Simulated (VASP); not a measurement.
# Mg16GeH4 in VASP: single point with PBE+D3(BJ)

Aim: the single point of Mg16GeH4 with PBE+D3(BJ).

All numbers are computed with VASP 6.6.1; they aren't measurements. Logs are shortened: lines on timing, memory, paths and dates and some standing lists are left out, and cuts for length are marked.

**1. The cell of the first run**

The cell holds a slab with vacuum, 21 atoms: a = 6.298 Å, b = 6.298 Å, c = 28.010 Å, α = 90.00°, β = 90.00°, γ = 120.00°.

**2. Single point, PBE+D3(BJ)**

Input file INCAR:

```
PREC = Accurate ; ENCUT = 520
EDIFF = 1E-6 ; ISMEAR = 0
SIGMA = 0.1 ; LREAL = F
LASPH = T ; NELM = 120
ALGO = Normal ; ISIF = 2
LWAVE = F ; LCHARG = F
LDIPOL = T ; IDIPOL = 3
DIPOL = 0.5 0.5 0.484 ; GGA = PE
IVDW = 12 ; NBANDS = 41
GGA_COMPAT = F ; NELMDL = -8
```

Input file KPOINTS:

```
Automatic mesh
0
Gamma
  4 4 1
```

Input file POSCAR:

```
Mg16GeH4
1.0
    6.2975027423      0.0000000000      0.0000000000
   -3.1487513711      5.4537973552      0.0000000000
    0.0000000000      0.0000000000     28.0100793485
Mg Ge H
16 1 4
Direct
    0.3333333333      0.1666666667      0.2856114722
    0.3333333333      0.6666666667      0.2856114722
    0.8333333333      0.1666666667      0.2856114722
    0.8333333333      0.6666666667      0.2856114722
    0.1666666667      0.3333333333      0.3758394607
    0.1666666667      0.8333333333      0.3758394607
    0.6666666667      0.3333333333      0.3758394607
    0.6666666667      0.8333333333      0.3758394607
    0.3334546511      0.1664887019      0.4656808997
    0.3335711084      0.6666071408      0.4659554657
    0.8334878886      0.1664667974      0.4656635070
    0.8335531610      0.6666268121      0.4657139035
    0.1665033842      0.3321707099      0.5566338265
    0.1668039402      0.8333966821      0.5568321222
    0.6670929514      0.3329083952      0.5565240292
    0.6679156383      0.8334418276      0.5567819731
    0.3516865502      0.6523739555      0.6843515473
    0.3626722041      0.6407650727      0.7392582541
    0.2030744599      0.3917812708      0.6635687579
    0.6123620627      0.7754260710      0.6632499864
    0.2290571784      0.8008892444      0.6694924614
```

Potentials or basis: VASP PAW PBE potentials, release 64 (Mg, Ge_d, H).

The run is started by

```sh
$ cat potpaw_PBE.64/Mg/POTCAR potpaw_PBE.64/Ge_d/POTCAR potpaw_PBE.64/H/POTCAR > POTCAR
$ mpirun -np 1 vasp_std > vasp.out
```

OUTCAR:

```text
PREC = Accurate
   ENCUT = 520
   EDIFF = 1E-6
   ISMEAR = 0
   LREAL = F
   LASPH = T
   NELM = 120
   ISIF = 2
   GGA = PE
   IVDW = 12
   NELMDL = -8
 IVDW          = 12

 ion  position               nearest neighbor table
   1  0.333  0.167  0.286-   5 3.11   6 3.11   7 3.11   2 3.15   2 3.15   4 3.15   4 3.15   3 3.15
                             3 3.15
   2  0.333  0.667  0.286-   6 3.11   5 3.11   8 3.11   1 3.15   1 3.15   3 3.15   3 3.15   4 3.15
                             4 3.15
   3  0.833  0.167  0.286-   7 3.11   8 3.11   5 3.11   4 3.15   4 3.15   2 3.15   2 3.15   1 3.15
                             1 3.15
   4  0.833  0.667  0.286-   8 3.11   7 3.11   6 3.11   3 3.15   3 3.15   1 3.15   1 3.15   2 3.15
                             2 3.15
   5  0.167  0.333  0.376-  11 3.10   9 3.11  10 3.11   1 3.11   2 3.11   3 3.11   6 3.15   6 3.15
                             8 3.15   8 3.15   7 3.15   7 3.15
   6  0.167  0.833  0.376-   9 3.10  12 3.10  10 3.11   2 3.11   1 3.11   4 3.11   5 3.15   5 3.15
                             7 3.15   7 3.15   8 3.15   8 3.15
   7  0.667  0.333  0.376-   9 3.10  12 3.11  11 3.11   3 3.11   4 3.11   1 3.11   8 3.15   8 3.15
                             6 3.15   6 3.15   5 3.15   5 3.15
   8  0.667  0.833  0.376-  11 3.10  12 3.11  10 3.11   4 3.11   3 3.11   2 3.11   7 3.15   7 3.15
                             5 3.15   5 3.15   6 3.15   6 3.15
   9  0.333  0.166  0.466-   6 3.10   7 3.10   5 3.11  13 3.13  15 3.13  14 3.13  12 3.15  10 3.15
                            11 3.15  11 3.15  10 3.15  12 3.15
  10  0.334  0.667  0.466-   8 3.11   5 3.11   6 3.11  13 3.13  14 3.13  16 3.13  11 3.15   9 3.15
                            12 3.15  12 3.15   9 3.15  11 3.15
  11  0.833  0.166  0.466-   8 3.10   5 3.10   7 3.11  15 3.13  13 3.13  16 3.13  12 3.15  10 3.15
                             9 3.15   9 3.15  10 3.15  12 3.15
  12  0.834  0.667  0.466-   6 3.10   7 3.11   8 3.11  15 3.13  16 3.13  14 3.13  11 3.15   9 3.15
                            10 3.15  10 3.15   9 3.15  11 3.15
  13  0.167  0.332  0.557-  10 3.13   9 3.13  11 3.13  16 3.14  14 3.14  15 3.15  15 3.15  14 3.16
                            16 3.16
  14  0.167  0.833  0.557-  10 3.13  12 3.13   9 3.13  16 3.14  13 3.14  15 3.15  15 3.15  13 3.16
                            16 3.16
  15  0.667  0.333  0.557-  11 3.13  12 3.13   9 3.13  13 3.15  16 3.15  14 3.15  14 3.15  16 3.15
                            13 3.15
  16  0.668  0.833  0.557-  12 3.13  10 3.13  11 3.13  13 3.14  14 3.14  15 3.15  15 3.15  14 3.16
                            13 3.16
  17  0.352  0.652  0.684-  21 1.54  19 1.54  20 1.54  18 1.54
  18  0.363  0.641  0.739-  17 1.54
  19  0.203  0.392  0.664-  17 1.54
  20  0.612  0.775  0.663-  17 1.54
  21  0.229  0.801  0.669-  17 1.54

  LATTYP: Found a hexagonal cell.
 ALAT       =     6.2975027423
 C/A-ratio  =     4.4478074079

  Lattice vectors:

 A1 = (   6.2975027423,   0.0000000000,   0.0000000000)
 A2 = (  -3.1487513711,   5.4537973552,   0.0000000000)
 A3 = (   0.0000000000,   0.0000000000,  28.0100793485)

Analysis of symmetry for initial positions (statically):
[... 173 lines left out ...]
   GGA     = PE    functional components
   LHFCALC =     F    Hartree Fock is set to
   AEXX    =    0.0000 exact exchange contribution
   IVDW    =    12    specifies the selected vdW correction
   LEPSILON=     F    determine dielectric tensor
   LRPA    =     F    only Hartree local field effects (RPA)
 non-spin polarized calculation
 Gauss-broadening in eV      SIGMA  =   0.10
  energy-cutoff  :      520.00
  volume of cell :      962.01
 maximum number of plane-waves:     25911
 NGX is ok and might be reduce to    48

 dipolmoment           0.000000      0.000000      0.158095 electrons x Angstroem

 number of electron      50.0000007 magnetization

 dipolmoment           0.000000      0.000000     -0.056020 electrons x Angstroem

 Free energy of the ion-electron system (eV)
  ---------------------------------------------------
  ext. energy  EPLUGINS =         0.00000000
  ---------------------------------------------------
  free energy    TOTEN  =       -39.27235223 eV

  energy without entropy =      -39.21878573  energy(sigma->0) =      -39.24556898

 E-fermi :  -0.9974     XC(G=0):  -4.3002

 val. band max:       -1.0254649340   @ k =   0.0000   0.2500   0.0000
 cond. band min:      -0.9701605591   @ k =  -0.2500   0.5000   0.0000
 fundamental gap:      0.0553043749
 Fermi energy:        -0.9974075196

 k-point     1 :       0.0000    0.0000    0.0000
  band No.  band energies     occupation
      1     -26.1893      2.00000
      2     -26.1874      2.00000
      3     -26.1820      2.00000
      4     -26.1119      2.00000
      5     -26.1117      2.00000
      6     -11.7578      2.00000
[... 389 lines left out ...]
     36       1.8844      0.00000
     37       2.0011      0.00000
 [bands above 37 left out]

------------------------ aborting loop because EDIFF is reached ----------------------------------------

 vacuum level on the upper side and lower side of the slab       (xc-potential included)        -0.252         0.057

 Edisp (eV)   -4.00036

 E8    (eV) :    -1.7792

  FORCE on cell =-STRESS in cart. coord.  units (eV):
  Direction    XX          YY          ZZ          XY          YZ          ZX
  --------------------------------------------------------------------------------------
  -------------------------------------------------------------------------------------
  Total      -2.47951    -2.49156     0.01243    -0.00793     0.01875    -0.03961
  in kB      -4.12948    -4.14954     0.02071    -0.01321     0.03123    -0.06597
  external pressure =       -2.75 kB  Pullay stress =        0.00 kB

 VOLUME and BASIS-vectors are now :
 -----------------------------------------------------------------------------
  energy-cutoff  :      520.00
  volume of cell :      962.01
      direct lattice vectors                 reciprocal lattice vectors
     6.297502742  0.000000000  0.000000000     0.158793103  0.091679241  0.000000000
    -3.148751371  5.453797355  0.000000000     0.000000000  0.183358481  0.000000000
     0.000000000  0.000000000 28.010079348     0.000000000  0.000000000  0.035701434

 POSITION                                       TOTAL-FORCE (eV/Angst)
 -----------------------------------------------------------------------------------
      1.57438      0.90897      8.00000        -0.002553      0.001106     -0.024328
     -0.00000      3.63586      8.00000         0.002429     -0.001526     -0.033248
      4.72313      0.90897      8.00000         0.002714     -0.001514     -0.024579
      3.14875      3.63586      8.00000        -0.002215      0.001550     -0.023969
      0.00000      1.81793     10.52729         0.001373      0.001989      0.036071
     -1.57438      4.54483     10.52729         0.002173     -0.001849      0.033682
[... 13 lines left out ...]
      1.41473      4.22902     18.57768        -0.022372     -0.009820      0.011452
     -1.07931      4.36789     18.75254         0.019798     -0.014792      0.006862
 -----------------------------------------------------------------------------------
    total drift:                                0.000270      0.001154      0.000359

  FREE ENERGIE OF THE ION-ELECTRON SYSTEM (eV)
  ---------------------------------------------------
  free  energy   TOTEN  =       -43.2727114765 eV

  energy  without entropy=      -43.2191449785  energy(sigma->0) =      -43.24592823

 vacuum level on the upper side and lower side of the slab         2.443         2.753
```

OSZICAR:

```text
N       E                     dE             d eps       ncg     rms          rms(c)
DAV:   1     0.157189090610E+03    0.15719E+03   -0.15956E+04   900   0.889E+02
DAV:   2    -0.225273341315E+02   -0.17972E+03   -0.17097E+03   974   0.155E+02
DAV:   3    -0.405987455123E+02   -0.18071E+02   -0.17837E+02  1126   0.556E+01
DAV:   4    -0.411445078061E+02   -0.54576E+00   -0.54475E+00  1048   0.122E+01
[... 19 lines left out ...]
DAV:  24    -0.392723348655E+02   -0.15142E-04   -0.46150E-07   767   0.190E-03    0.479E-04
DAV:  25    -0.392723453253E+02   -0.10460E-04   -0.38190E-07   725   0.137E-03    0.368E-04
DAV:  26    -0.392723493414E+02   -0.40161E-05   -0.90682E-08   671   0.836E-04    0.305E-04
DAV:  27    -0.392723516391E+02   -0.22977E-05   -0.58819E-08   681   0.545E-04    0.103E-04
DAV:  28    -0.392723522273E+02   -0.58817E-06   -0.17600E-08   693   0.354E-04
   1 F= -.43272711E+02 E0= -.43245928E+02  d E =-.535665E-01
```

stdout:

```text
POSCAR found type information on POSCAR MgGeH
 POSCAR found :  3 types and      21 ions
 scaLAPACK will be used
 -----------------------------------------------------------------------------
|                                                                             |
|                                                                             |
|     You have a (more or less) 'large supercell' and for larger cells it     |
|     might be more efficient to use real-space projection operators.         |
|     Therefore, try LREAL= Auto in the INCAR file.                           |
|     Mind: For very accurate calculation, you might also keep the            |
|     reciprocal projection scheme (i.e. LREAL=.FALSE.).                      |
|                                                                             |
 -----------------------------------------------------------------------------

 LDA part: xc-table for (Slater+PW92), standard interpolation
 POSCAR, INCAR and KPOINTS ok, starting setup
 FFT: planning ... GRIDC
 FFT: planning ... GRID_SOFT
 FFT: planning ... GRID
 WAVECAR not read
 entering main loop
```

Wall time 23 min (1 thread of Intel Xeon (Emerald Rapids), shared host); peak memory 1.1 GiB.

Results:

* Free energy: -43.2727 eV
* Largest force: 0.036 eV/Å
* Band gap on the k mesh: zero (bands 25 and 26 overlap by 1.17 eV)
* Dispersion energy per atom: -0.190 eV

Forces in eV/Å, atoms in the order of the input:
```
Mg  -0.003  0.001 -0.024
Mg   0.002 -0.002 -0.033
Mg   0.003 -0.002 -0.025
Mg  -0.002  0.002 -0.024
Mg   0.001  0.002  0.036
Mg   0.002 -0.002  0.034
Mg   0.000  0.000  0.028
Mg   0.000 -0.002  0.036
Mg   0.000  0.000  0.000
Mg   0.000 -0.001  0.000
Mg   0.001  0.000 -0.001
Mg   0.000  0.000 -0.001
Mg  -0.001  0.000 -0.003
Mg   0.000  0.000 -0.008
Mg   0.000  0.000 -0.006
Mg   0.000  0.001 -0.011
Ge  -0.001  0.000  0.001
H   -0.003  0.003 -0.027
H    0.003  0.024  0.010
H   -0.022 -0.010  0.011
H    0.020 -0.015  0.007
```

Levels at points of the mesh, in eV from the Fermi level:
```csv
k point,band 23,band 24,band 25,band 26,band 27,band 28
"(0.00, 0.00, 0.00)",-0.93,-0.93,-0.93,-0.84,0.39,0.41
"(0.50, 0.00, 0.00)",-0.84,0.31,0.32,0.72,0.76,1.75
"(0.00, 0.50, 0.00)",-0.84,0.31,0.32,0.72,0.76,1.75
"(0.50, 0.50, 0.00)",-0.84,0.30,0.33,0.71,0.76,1.75
```

The gap in the log of VASP goes by the Fermi energy; the results here count the filled bands.